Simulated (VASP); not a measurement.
Write the native input for VASP 6.6.1 that does the following.

| Property | Result |
| --- | --- |
| Task | single point |
| Functional | HSE06 |
| Potentials or basis | VASP PAW PBE potentials, release 64 (Si) |
| Cutoff | 520 eV |
| k mesh | 6 × 6 × 6 |
| Occupations | gaussian, width 0.02 eV |
| Spin | no spin polarisation |
| Dipole correction | no |
| Grid for exact exchange (PRECFOCK) | Normal |
| Further INCAR settings | ALGO = Normal; EDIFF = 1e-06; NBANDS = 11 |
| Share of exact exchange | 0.25 |
| Screening parameter | 0.2079 1/Å |

Si:

```xyz
2
Lattice="0.0000 2.7473 2.7473 2.7473 0.0000 2.7473 2.7473 2.7473 0.0000" Properties=species:S:1:pos:R:3 pbc="T T T"
Si    4.1209    4.1209    4.1209
Si    2.7473    2.7473    2.7473
```

The input as run:

POSCAR

```
Si
1.0
    0.0000000000      2.7472815461      2.7472815461
    2.7472815461      0.0000000000      2.7472815461
    2.7472815461      2.7472815461      0.0000000000
Si
2
Direct
    0.7500000000      0.7500000000      0.7500000000
    0.5000000000      0.5000000000      0.5000000000
```

INCAR.step1

```
  PREC = Accurate
  ENCUT = 520
  EDIFF = 1E-5
  ISMEAR = 0
  SIGMA = 0.02
  LREAL = False
  LASPH = True
  NELM = 60
  ALGO = Normal
  ISIF = 2
  LWAVE = True
  NBANDS = 11
  GGA = PE
```

INCAR.step2

```
  PREC = Accurate
  ENCUT = 520
  EDIFF = 1E-6
  ISMEAR = 0
  SIGMA = 0.02
  LREAL = False
  LASPH = True
  NELM = 60
  ALGO = Normal
  ISIF = 2
  LWAVE = False
  LCHARG = True
  GGA = PE
  LHFCALC = True
  HFSCREEN = 0.2079
  PRECFOCK = Normal
  LELF = True
  LVHAR = True
  NBANDS = 11
  ISTART = 1
```

KPOINTS

```
regular mesh
0
Gamma
  6 6 6
```

Potentials or basis: VASP PAW PBE potentials, release 64 (Si).

The run is started by

```sh
$ cat potpaw_PBE.64/Si/POTCAR > POTCAR
$ cp INCAR.step1 INCAR
$ mpirun -np 1 vasp_std > vasp.out
$ cp INCAR.step2 INCAR
$ mpirun -np 1 vasp_std > vasp.out
```

It gave:

```
Pressure               : -3.1 GPa
Band gap on the k mesh : 1.36 eV (least direct gap 3.31 eV)
```

Caveat: the cell stands under tension; the PAW data sets were made with another functional, which shifts forces and pressure a little.

Run time: 3.7 min on 1 thread of Intel(R) Xeon(R) 6975P-C (Granite Rapids) (shared host), peak memory 0.27 GiB.
